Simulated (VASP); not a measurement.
LaPd2, 3 atoms in the cell. It takes space group I4/mmm (No. 139, tetragonal). The conventional cell has a = 3.968 Å, b = 3.968 Å, c = 8.943 Å, α = 90.00°, β = 90.00°, γ = 90.00°. La (site symmetry 4/mmm) has 8 Pd at 2.99 Å and 4 La at 3.97 Å within 4.0 Å. Pd (site symmetry -4m2) has 4 Pd at 2.81 Å and 4 La at 2.99 Å within 3.7 Å. 

| Property | Result |
| --- | --- |
| Program | VASP 6.6.1 |
| Task | single point |
| Functional | PBE |
| Potentials or basis | VASP PAW PBE potentials, release 64 (La, Pd) |
| Cutoff | 520 eV |
| k mesh | 8 × 8 × 8 |
| Occupations | fermi-dirac, width 0.05 eV |
| Spin | no spin polarisation |
| Dipole correction | no |
| Further INCAR settings | ALGO = Fast; EDIFF = 1e-06; NBANDS = 22 |

Potentials or basis: VASP PAW PBE potentials, release 64 (La, Pd).

The run is started by

```console
$ cat potpaw_PBE.64/La/POTCAR potpaw_PBE.64/Pd/POTCAR > POTCAR
$ mpirun -np 1 vasp_std > vasp.out
```

Hardware: 1 thread of Intel(R) Xeon(R) Platinum 8488C (Sapphire Rapids), with other jobs on the host.

Q: How long does it take, and how much memory?

A: Wall time 6.8 min on 1 thread of Intel(R) Xeon(R) Platinum 8488C (Sapphire Rapids), on a shared host, peak memory 0.33 GiB. Counts: scf iterations 33, k points 59.
